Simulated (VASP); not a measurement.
# Co in VASP: single point with PBE

Aim: the single point of Co with PBE.

Everything below comes from runs of VASP 6.6.1. Logs are shortened: lines on timing, memory, paths and dates and some standing lists are left out, and cuts for length are marked.

## Step 1: The cell of the first run

The cell holds a slab with vacuum, 3 atoms: a = 2.500 Å, b = 2.500 Å, c = 17.082 Å, α = 90.00°, β = 90.00°, γ = 120.00°.

## Step 2: Single point, PBE

INCAR

```
SYSTEM = Co
ALGO = Normal
EDIFF = 1E-6
ENCUT = 520
GGA = PE
GGA_COMPAT = .FALSE.
ISIF = 2
ISMEAR = 0
LASPH = .TRUE.
LCHARG = .FALSE.
LREAL = .FALSE.
LWAVE = .FALSE.
NBANDS = 20
NELM = 120
NELMDL = -8
PREC = Accurate
SIGMA = 0.05
```

KPOINTS

```
k-points
0
G
  5 5 1
  0 0 0
```

POSCAR

```
Co
1.0
    2.5000000000      0.0000000000      0.0000000000
   -1.2500000000      2.1650640000      0.0000000000
    0.0000000000      0.0000000000     17.0824830000
Co
3
Direct
    0.9964630000      0.9965560000      0.3812910000
    0.3264520000      0.6662370000      0.4973590000
    0.6699700000      0.3339420000      0.6210810000
```

Potentials or basis: VASP PAW PBE potentials, release 64 (Co).

Command:

```console
cat potpaw_PBE.64/Co/POTCAR > POTCAR
mpirun -np 1 vasp_std > vasp.out
```

OUTCAR:

```text
SYSTEM = Co
   EDIFF = 1E-6
   ENCUT = 520
   GGA = PE
   ISIF = 2
   ISMEAR = 0
   LASPH = .TRUE.
   LREAL = .FALSE.
   NELM = 120
   NELMDL = -8
   PREC = Accurate

 ion  position               nearest neighbor table
   1  0.996  0.997  0.381-   2 2.44   2 2.46   2 2.46
   2  0.326  0.666  0.497-   1 2.44   1 2.46   1 2.46   3 2.55   3 2.56   3 2.57
   3  0.670  0.334  0.621-   2 2.55   2 2.56   2 2.57

  LATTYP: Found a hexagonal cell.
 ALAT       =     2.5000000000
 C/A-ratio  =     6.8329932000

  Lattice vectors:

 A1 = (   2.5000000000,   0.0000000000,   0.0000000000)
 A2 = (  -1.2500000000,   2.1650640000,   0.0000000000)
 A3 = (   0.0000000000,   0.0000000000,  17.0824830000)

Analysis of symmetry for initial positions (statically):
=====================================================================
 Subroutine PRICEL returns:
 Original cell was already a primitive cell.

 Routine SETGRP: Setting up the symmetry group for a
 hexagonal supercell.

 Subroutine GETGRP returns: Found  1 space group operations
 (whereof  1 operations were pure point group operations)
 out of a pool of 24 trial point group operations.

The static configuration has the point symmetry C_1 .

Analysis of symmetry for dynamics (positions and initial velocities):
=====================================================================
 Subroutine PRICEL returns:
 Original cell was already a primitive cell.

 Routine SETGRP: Setting up the symmetry group for a
 hexagonal supercell.

 Subroutine GETGRP returns: Found  1 space group operations
 (whereof  1 operations were pure point group operations)
 out of a pool of 24 trial point group operations.

The dynamic configuration has the point symmetry C_1 .

 Subroutine INISYM returns: Found  1 space group operations
 (whereof  1 operations are pure point group operations),
 and found     1 'primitive' translations

----------------------------------------------------------------------------------------

                                     Primitive cell

  volume of cell :      92.4617

  direct lattice vectors                    reciprocal lattice vectors
     2.500000000  0.000000000  0.000000000     0.400000000  0.230940055  0.000000000
    -1.250000000  2.165064000  0.000000000     0.000000000  0.461880111  0.000000000
     0.000000000  0.000000000 17.082483000     0.000000000  0.000000000  0.058539499

  length of vectors
     2.500000000  2.500000425 17.082483000     0.461880189  0.461880111  0.058539499

  position of ions in fractional coordinates (direct lattice)
     0.996463000  0.996556000  0.381291000
     0.326452000  0.666237000  0.497359000
     0.669970000  0.333942000  0.621081000

  ion indices of the primitive-cell ions
   primitive index   ion index
                 1           1
                 2           2
                 3           3

----------------------------------------------------------------------------------------

 KPOINTS: k-points

Automatic generation of k-mesh.
 Grid dimensions read from file:
 generate k-points for:    5    5    1

 Generating k-lattice:

  Cartesian coordinates                     Fractional coordinates (reciprocal lattice)
     0.080000000  0.046188011  0.000000000     0.200000000 -0.000000000  0.000000000
     0.000000000  0.092376022  0.000000000     0.000000000  0.200000000  0.000000000
     0.000000000  0.000000000  0.058539499     0.000000000  0.000000000  1.000000000

  Length of vectors
     0.092376038  0.092376022  0.058539499

  Shift w.r.t. Gamma in fractional coordinates (k-lattice)
     0.000000000  0.000000000  0.000000000

 Subroutine IBZKPT returns following result:
 ===========================================

 Found     13 irreducible k-points:

 Following reciprocal coordinates:
            Coordinates               Weight
  0.000000  0.000000  0.000000      1.000000
  0.200000  0.000000  0.000000      2.000000
  0.000000  0.200000  0.000000      2.000000
 -0.200000  0.200000  0.000000      2.000000
  0.400000  0.000000  0.000000      2.000000
  0.000000  0.400000  0.000000      2.000000
 -0.400000  0.400000  0.000000      2.000000
  0.200000  0.200000  0.000000      2.000000
 -0.200000  0.400000  0.000000      2.000000
 -0.400000  0.200000  0.000000      2.000000
  0.400000  0.200000  0.000000      2.000000
 -0.200000 -0.400000  0.000000      2.000000
  0.400000  0.400000  0.000000      2.000000
   k-points           NKPTS =     13   k-points in BZ     NKDIM =     13   number of bands    NBANDS=     20
   number of dos      NEDOS =    301   number of ions     NIONS =      3
   total plane-waves  NPLWV =  51200
   dimension x,y,z NGX =    20 NGY =   20 NGZ =  128
   dimension x,y,z NGXF=    40 NGYF=   40 NGZF=  256
   ions per type =               3
   NGX,Y,Z   is equivalent  to a cutoff of  13.30, 13.30, 12.46 a.u.
   NGXF,Y,Z  is equivalent  to a cutoff of  26.60, 26.60, 24.91 a.u.
 SYSTEM =  Co
   PREC   = accura    normal or accurate (medium, high low for compatibility)
   ISTART =      0    job   : 0-new  1-cont  2-samecut
   ICHARG =      2    charge: 1-file 2-atom 10-const
   ISPIN  =      1    spin polarized calculation?
   LNONCOLLINEAR =      F non collinear calculations
   LSORBIT =      F    spin-orbit coupling
   LASPH  =      T    aspherical Exc in radial PAW
   ENCUT  =  520.0 eV  38.22 Ry    6.18 a.u.   4.65  4.65 31.76*2*pi/ulx,y,z
   NELM   =    120;   NELMIN=  2; NELMDL= -8     # of ELM steps
   EDIFF  = 0.1E-05   stopping-criterion for ELM
   LREAL  =      F    real-space projection
   EDIFFG = 0.1E-04   stopping-criterion for IOM
   NSW    =      0    number of steps for IOM
   IBRION =     -1    ionic relax: 0-MD 1-quasi-New 2-CG
   NFREE  =      0    steps in history (QN), initial steepest desc. (CG)
   ISIF   =      2    stress and relaxation
   ISYM   =      2    0-nonsym 1-usesym 2-fastsym
   POTIM  = 0.5000    time-step for ionic-motion
   TEBEG  =    0.0;   TEEND  =   0.0 temperature during run
   PSTRESS=    0.0 pullay stress
   NELECT =      27.0000    total number of electrons
   NUPDOWN=      -1.0000    fix difference up-down
   EMIN   =  10.00;   EMAX   =-10.00  energy-range for DOS
   EFERMI =   0.00;   METHOD = LEGACY
   ISMEAR =     0;   SIGMA  =   0.05  broadening in eV -4-tet -1-fermi 0-gaus
   EFERMI_NEDOS =   21; number of points for ismear=-14 and -15
   IALGO  =     38    algorithm
   IMIX   =      4    mixing-type and parameters
     AMIX     =   0.40;   BMIX     =  1.00
     AMIX_MAG =   1.60;   BMIX_MAG =  1.00
  volume/ion in A,a.u.               =      30.82       207.99
  Fermi-wavevector in a.u.,A,eV,Ry     =   1.086114  2.052458 16.050033  1.179644
  Thomas-Fermi vector in A             =   2.222244
   LORBIT       =      0    0 simple, 1 ext, 2 COOP (PROOUT), +10 PAW based schemes
   GGA     = PE    functional components
   LHFCALC =     F    Hartree Fock is set to
   AEXX    =    0.0000 exact exchange contribution
   IVDW    =     0    specifies the selected vdW correction
   LEPSILON=     F    determine dielectric tensor
   LRPA    =     F    only Hartree local field effects (RPA)
 non-spin polarized calculation
 Gauss-broadening in eV      SIGMA  =   0.05
  energy-cutoff  :      520.00
  volume of cell :       92.46
 maximum number of plane-waves:      2511
   NGX =  9   NGY =  9   NGZ = 63

 number of electron      27.0000004 magnetization

 Free energy of the ion-electron system (eV)
  ---------------------------------------------------
  ext. energy  EPLUGINS =         0.00000000
  ---------------------------------------------------
  free energy    TOTEN  =       -18.56130869 eV

  energy without entropy =      -18.53993869  energy(sigma->0) =      -18.55062369

 E-fermi :   0.4161     XC(G=0):  -5.9109

 val. band max:        0.4083109143   @ k =   0.4000   0.0000   0.0000
 cond. band min:       0.4365404402   @ k =  -0.2000  -0.4000   0.0000
 fundamental gap:      0.0282295259
 Fermi energy:         0.4161365877

 k-point     1 :       0.0000    0.0000    0.0000
  band No.  band energies     occupation
      1      -7.5253      2.00000
      2      -5.5643      2.00000
      3      -4.1888      2.00000
      4      -1.4800      2.00000
      5      -1.3534      2.00000
      6      -1.3436      2.00000
[... 12 lines left out ...]
     19       0.8093      0.00000
     20       4.9944      0.00000

 k-point     2 :       0.2000    0.0000    0.0000
  band No.  band energies     occupation
      1      -6.2333      2.00000
      2      -4.4222      2.00000
      3      -3.2586      2.00000
      4      -2.0554      2.00000
      5      -1.8604      2.00000
      6      -1.4985      2.00000
[... 12 lines left out ...]
     19       3.5407      0.00000
     20       6.1924      0.00000

 k-point     3 :       0.0000    0.2000    0.0000
  band No.  band energies     occupation
      1      -6.2335      2.00000
      2      -4.4228      2.00000
      3      -3.2620      2.00000
      4      -2.0520      2.00000
      5      -1.8587      2.00000
      6      -1.4974      2.00000
[... 12 lines left out ...]
     19       3.5362      0.00000
     20       6.1923      0.00000

 k-point     4 :      -0.2000    0.2000    0.0000
  band No.  band energies     occupation
      1      -6.2334      2.00000
      2      -4.4224      2.00000
      3      -3.2600      2.00000
      4      -2.0552      2.00000
      5      -1.8600      2.00000
      6      -1.4983      2.00000
[... 176 lines left out ...]
 k-point    12 :      -0.2000   -0.4000    0.0000
  band No.  band energies     occupation
      1      -3.1987      2.00000
      2      -3.0402      2.00000
      3      -2.7524      2.00000
      4      -2.5091      2.00000
      5      -2.0702      2.00000
      6      -1.7232      2.00000
[... 12 lines left out ...]
     19       7.6670      0.00000
     20       8.5406      0.00000

 k-point    13 :       0.4000    0.4000    0.0000
  band No.  band energies     occupation
      1      -3.1984      2.00000
      2      -3.0408      2.00000
      3      -2.7509      2.00000
      4      -2.5090      2.00000
      5      -2.0709      2.00000
      6      -1.7206      2.00000
[... 12 lines left out ...]
     19       7.6657      0.00000
     20       8.5400      0.00000

------------------------ aborting loop because EDIFF is reached ----------------------------------------

  FORCE on cell =-STRESS in cart. coord.  units (eV):
  Direction    XX          YY          ZZ          XY          YZ          ZX
  --------------------------------------------------------------------------------------
  -------------------------------------------------------------------------------------
  Total       -4.7097028     -4.7242831     -3.6033544     -0.0023063     -0.0257663     -0.0121277
  in kB      -81.6098057    -81.8624519    -62.4389823     -0.0399639     -0.4464784     -0.2101487
  external PRESSURE =     -75.3037466 kB  Pullay stress =       0.0000000 kB

 VOLUME and BASIS-vectors are now :
 -----------------------------------------------------------------------------
  energy-cutoff  :      520.00
  volume of cell :       92.46
      direct lattice vectors                 reciprocal lattice vectors
     2.500000000  0.000000000  0.000000000     0.400000000  0.230940055  0.000000000
    -1.250000000  2.165064000  0.000000000     0.000000000  0.461880111  0.000000000
     0.000000000  0.000000000 17.082483000     0.000000000  0.000000000  0.058539499

 POSITION                                       TOTAL-FORCE (eV/Angst)
 -----------------------------------------------------------------------------------
      1.24546      2.15761      6.51340        -0.019066      0.010446      0.630535
     -0.01667      1.44245      8.49613         0.042845     -0.007684      0.480459
      1.25750      0.72301     10.60961        -0.023779     -0.002762     -1.110994
 -----------------------------------------------------------------------------------
    total drift:                                0.000085      0.000558     -0.000205

  FREE ENERGIE OF THE ION-ELECTRON SYSTEM (eV)
  ---------------------------------------------------
  free  energy   TOTEN  =       -18.5613086886 eV

  energy  without entropy=      -18.5399386930  energy(sigma->0) =      -18.55062369
```

Run time: 93 s. Hardware: 1 thread of AMD EPYC 7R43 (Zen 3), shared host; peak memory 0.18 GiB.

Results:

| Property | Result |
| --- | --- |
| Free energy | -18.5613 eV |
| Largest force | 1.111 eV/Å |
| Band gap on the k mesh | zero (an odd number of electrons rules out a gap without spin polarisation) |

Forces on the atoms (eV/Å):
```
Co  -0.019  0.010  0.631
Co   0.043 -0.008  0.480
Co  -0.024 -0.003 -1.111
```

Caveat: the k points lie up to 0.58 Å⁻¹ apart, too coarse for converged energies and pressures of a metal; the run has no spin polarisation. Spin polarisation is off, so any magnetic state and its effect on volume and gap are missing.
